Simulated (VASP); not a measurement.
# BaCdCl4 (F-43m) in VASP: single point with PBE

Aim: the single point of BaCdCl4 with PBE.

Everything below comes from runs of VASP 6.6.1. Logs are shortened: lines on timing, memory, paths and dates and some standing lists are left out, and cuts for length are marked.

### 1 The cell of the first run

Symmetry: F-43m, No. 216, cubic system. The conventional cell has a = 8.679 Å, b = 8.679 Å, c = 8.679 Å, α = 90.00°, β = 90.00°, γ = 90.00°. Ba (site symmetry -43m) has 12 Cl at 3.60 Å and 4 Cd at 3.76 Å within 4.7 Å. Cd (site symmetry -43m) has 12 Cl at 3.60 Å and 4 Ba at 3.76 Å within 4.7 Å. Cl (site symmetry 3m) has 6 Cl at 3.06 to 3.08 Å and 3 Cd at 3.60 Å and 3 Ba at 3.60 Å within 4.0 Å.

The cell was generated, and may not be a known phase.

### 2 Single point, PBE

The input, INCAR:

```
SYSTEM = BaCdCl4
ALGO = Normal ; EDIFF = 1E-6
ENCUT = 500 ; GGA = PE
GGA_COMPAT = .FALSE. ; ISIF = 2
ISMEAR = 0 ; LASPH = .TRUE.
LCHARG = .FALSE. ; LREAL = .FALSE.
LWAVE = .FALSE. ; NBANDS = 34
NELM = 120 ; PREC = Accurate
SIGMA = 0.15
```

The input, KPOINTS:

```
k-points
0
G
  3 3 3
  0 0 0
```

The input, POSCAR:

```
BaCdCl4
1.0
    0.0000000000      4.3396747121      4.3396747121
    4.3396747121      0.0000000000      4.3396747121
    4.3396747121      4.3396747121      0.0000000000
Ba Cd Cl
1 1 4
Direct
    0.7500000000      0.7500000000      0.7500000000
    0.0000000000      0.0000000000      0.0000000000
    0.8760891393      0.3746369536      0.3746369536
    0.3746369536      0.3746369536      0.3746369536
    0.3746369536      0.8760891393      0.3746369536
    0.3746369536      0.3746369536      0.8760891393
```

Potentials or basis: VASP PAW PBE potentials, release 64 (Ba_sv, Cd, Cl).

The run is started by

```bash
cat potpaw_PBE.64/Ba_sv/POTCAR potpaw_PBE.64/Cd/POTCAR potpaw_PBE.64/Cl/POTCAR > POTCAR
mpirun -np 1 vasp_std > vasp.out
```

OUTCAR:

```text
SYSTEM = BaCdCl4
   EDIFF = 1E-6
   ENCUT = 500
   GGA = PE
   ISIF = 2
   ISMEAR = 0
   LASPH = .TRUE.
   LREAL = .FALSE.
   NELM = 120
   PREC = Accurate

 ion  position               nearest neighbor table
   1  0.750  0.750  0.750-   6 3.60   5 3.60   3 3.60   4 3.60   4 3.60   4 3.60   3 3.60   6 3.60
                             5 3.60   3 3.60   5 3.60   6 3.60   2 3.76   2 3.76   2 3.76   2 3.76
   2  0.000  0.000  0.000-   1 3.76   1 3.76   1 3.76   1 3.76
   3  0.876  0.375  0.375-   1 3.60   1 3.60   1 3.60
   4  0.375  0.375  0.375-   1 3.60   1 3.60   1 3.60
   5  0.375  0.876  0.375-   1 3.60   1 3.60   1 3.60
   6  0.375  0.375  0.876-   1 3.60   1 3.60   1 3.60

  LATTYP: Found a face centered cubic cell.
 ALAT       =     8.6793494242

  Lattice vectors:

 A1 = (   0.0000000000,   4.3396747121,   4.3396747121)
 A2 = (   4.3396747121,   0.0000000000,   4.3396747121)
 A3 = (   4.3396747121,   4.3396747121,   0.0000000000)

Analysis of symmetry for initial positions (statically):
=====================================================================
 Subroutine PRICEL returns:
 Original cell was already a primitive cell.

 Routine SETGRP: Setting up the symmetry group for a
 face centered cubic supercell.

 Subroutine GETGRP returns: Found 24 space group operations
 (whereof 24 operations were pure point group operations)
 out of a pool of 48 trial point group operations.

The static configuration has the point symmetry T_d .

Analysis of symmetry for dynamics (positions and initial velocities):
=====================================================================
 Subroutine PRICEL returns:
 Original cell was already a primitive cell.

 Routine SETGRP: Setting up the symmetry group for a
 face centered cubic supercell.

 Subroutine GETGRP returns: Found 24 space group operations
 (whereof 24 operations were pure point group operations)
 out of a pool of 48 trial point group operations.

The dynamic configuration has the point symmetry T_d .

 Subroutine INISYM returns: Found 24 space group operations
 (whereof 24 operations are pure point group operations),
 and found     1 'primitive' translations

----------------------------------------------------------------------------------------

                                     Primitive cell

  volume of cell :     163.4562

  direct lattice vectors                    reciprocal lattice vectors
[... 76 lines left out ...]
   EDIFFG = 0.1E-04   stopping-criterion for IOM
   NSW    =      0    number of steps for IOM
   IBRION =     -1    ionic relax: 0-MD 1-quasi-New 2-CG
   NFREE  =      0    steps in history (QN), initial steepest desc. (CG)
   ISIF   =      2    stress and relaxation
   ISYM   =      2    0-nonsym 1-usesym 2-fastsym
   POTIM  = 0.5000    time-step for ionic-motion
   TEBEG  =    0.0;   TEEND  =   0.0 temperature during run
   PSTRESS=    0.0 pullay stress
   NELECT =      50.0000    total number of electrons
   NUPDOWN=      -1.0000    fix difference up-down
   EMIN   =  10.00;   EMAX   =-10.00  energy-range for DOS
   EFERMI =   0.00;   METHOD = LEGACY
   ISMEAR =     0;   SIGMA  =   0.15  broadening in eV -4-tet -1-fermi 0-gaus
   EFERMI_NEDOS =   21; number of points for ismear=-14 and -15
   IALGO  =     38    algorithm
   IMIX   =      4    mixing-type and parameters
     AMIX     =   0.40;   BMIX     =  1.00
     AMIX_MAG =   1.60;   BMIX_MAG =  1.00
  volume/ion in A,a.u.               =      27.24       183.84
  Fermi-wavevector in a.u.,A,eV,Ry     =   1.103056  2.084474 16.554658  1.216733
  Thomas-Fermi vector in A             =   2.239509
   LORBIT       =      0    0 simple, 1 ext, 2 COOP (PROOUT), +10 PAW based schemes
   GGA     = PE    functional components
   LHFCALC =     F    Hartree Fock is set to
   AEXX    =    0.0000 exact exchange contribution
   IVDW    =     0    specifies the selected vdW correction
   LEPSILON=     F    determine dielectric tensor
   LRPA    =     F    only Hartree local field effects (RPA)
 non-spin polarized calculation
 Gauss-broadening in eV      SIGMA  =   0.15
  energy-cutoff  :      500.00
  volume of cell :      163.46
 maximum number of plane-waves:      4157
 NGX is ok and might be reduce to    48

 number of electron      49.9999999 magnetization

 Free energy of the ion-electron system (eV)
  ---------------------------------------------------
  ext. energy  EPLUGINS =         0.00000000
  ---------------------------------------------------
  free energy    TOTEN  =       -14.24842626 eV

  energy without entropy =      -14.08752803  energy(sigma->0) =      -14.16797715

 E-fermi :   1.5621     XC(G=0):  -8.9635

 val. band max:        1.5152492886   @ k =   0.3333   0.3333   0.0000
 cond. band min:       1.6247099311   @ k =   0.3333   0.0000   0.0000
 fundamental gap:      0.1094606425
 Fermi energy:         1.5620767883

 k-point     1 :       0.0000    0.0000    0.0000
  band No.  band energies     occupation
      1     -26.0739      2.00000
      2     -13.2570      2.00000
      3     -11.9403      2.00000
      4     -11.9403      2.00000
      5     -11.9403      2.00000
      6     -11.1750      2.00000
[... 137 lines left out ...]
     33       7.5250      0.00000
     34       8.0863      0.00000

------------------------ aborting loop because EDIFF is reached ----------------------------------------

  FORCE on cell =-STRESS in cart. coord.  units (eV):
  Direction    XX          YY          ZZ          XY          YZ          ZX
  --------------------------------------------------------------------------------------
  -------------------------------------------------------------------------------------
  Total        0.5809789      0.5809789      0.5809789      0.0000000      0.0000000     -0.0000000
  in kB        5.6946808      5.6946808      5.6946808      0.0000000      0.0000000     -0.0000000
  external PRESSURE =       5.6946808 kB  Pullay stress =       0.0000000 kB

 VOLUME and BASIS-vectors are now :
 -----------------------------------------------------------------------------
  energy-cutoff  :      500.00
  volume of cell :      163.46
      direct lattice vectors                 reciprocal lattice vectors
     0.000000000  4.339674712  4.339674712    -0.115216009  0.115216009  0.115216009
     4.339674712  0.000000000  4.339674712     0.115216009 -0.115216009  0.115216009
     4.339674712  4.339674712  0.000000000     0.115216009  0.115216009 -0.115216009

 POSITION                                       TOTAL-FORCE (eV/Angst)
 -----------------------------------------------------------------------------------
      6.50951      6.50951      6.50951         0.000000      0.000000      0.000000
      0.00000      0.00000      0.00000         0.000000      0.000000      0.000000
      3.25161      5.42774      5.42774         0.021409     -0.021409     -0.021409
      3.25161      3.25161      3.25161         0.021409      0.021409      0.021409
      5.42774      3.25161      5.42774        -0.021409      0.021409     -0.021409
      5.42774      5.42774      3.25161        -0.021409     -0.021409      0.021409
 -----------------------------------------------------------------------------------
    total drift:                               -0.000001     -0.000001     -0.000001

  FREE ENERGIE OF THE ION-ELECTRON SYSTEM (eV)
  ---------------------------------------------------
  free  energy   TOTEN  =       -14.2484262577 eV

  energy  without entropy=      -14.0875280328  energy(sigma->0) =      -14.16797715
```

OSZICAR:

```text
N       E                     dE             d eps       ncg     rms          rms(c)
DAV:   1     0.358952047091E+03    0.35895E+03   -0.22807E+04   272   0.127E+03
DAV:   2     0.144298773921E+02   -0.34452E+03   -0.32824E+03   330   0.280E+02
DAV:   3    -0.160828962660E+02   -0.30513E+02   -0.30093E+02   360   0.851E+01
DAV:   4    -0.167220448807E+02   -0.63915E+00   -0.63752E+00   372   0.113E+01
DAV:   5    -0.167323256341E+02   -0.10281E-01   -0.10277E-01   376   0.123E+00    0.826E+00
DAV:   6    -0.146639530156E+02    0.20684E+01   -0.24428E+01   360   0.122E+01    0.616E+00
DAV:   7    -0.143007436142E+02    0.36321E+00   -0.71154E-01   306   0.507E+00    0.334E+00
DAV:   8    -0.144228130939E+02   -0.12207E+00   -0.12863E+00   294   0.336E+00    0.276E+00
DAV:   9    -0.142714096198E+02    0.15140E+00   -0.19310E+00   298   0.239E+00    0.921E-01
DAV:  10    -0.142614572153E+02    0.99524E-02   -0.15671E-02   316   0.544E-01    0.662E-01
DAV:  11    -0.142483698237E+02    0.13087E-01   -0.10461E-02   288   0.507E-01    0.110E-01
DAV:  12    -0.142486781744E+02   -0.30835E-03   -0.12594E-03   310   0.157E-01    0.125E-01
DAV:  13    -0.142485105831E+02    0.16759E-03   -0.67985E-05   364   0.406E-02    0.655E-02
DAV:  14    -0.142484300929E+02    0.80490E-04   -0.11994E-04   312   0.521E-02    0.144E-02
DAV:  15    -0.142484269962E+02    0.30966E-05   -0.81401E-06   302   0.135E-02    0.103E-02
DAV:  16    -0.142484262577E+02    0.73857E-06   -0.27181E-07   146   0.225E-03
   1 F= -.14248426E+02 E0= -.14167977E+02  d E =-.160898E+00
```

Wall time 56 s (1 thread of Intel Xeon (Emerald Rapids), shared host); peak memory 0.32 GiB.

What came out:

```yaml
Free_energy: -14.2484 eV
Pressure: 0.6 GPa
Largest_force: 0.037 eV/Å
Band_gap_on_the_k_mesh: zero (bands 25 and 26 overlap by 0.20 eV)
```

Forces in eV/Å, atoms in the order of the input:
```
Ba   0.000  0.000  0.000
Cd   0.000  0.000  0.000
Cl   0.021 -0.021 -0.021
Cl   0.021  0.021  0.021
Cl  -0.021  0.021 -0.021
Cl  -0.021 -0.021  0.021
```

Caveat: the k points lie up to 0.42 Å⁻¹ apart; semilocal functionals underestimate gaps, and a narrow one can read as zero; spin-orbit coupling is left out, which moves the levels of the heavy elements.

The gap in the log of VASP goes by the Fermi energy; the results here count the filled bands.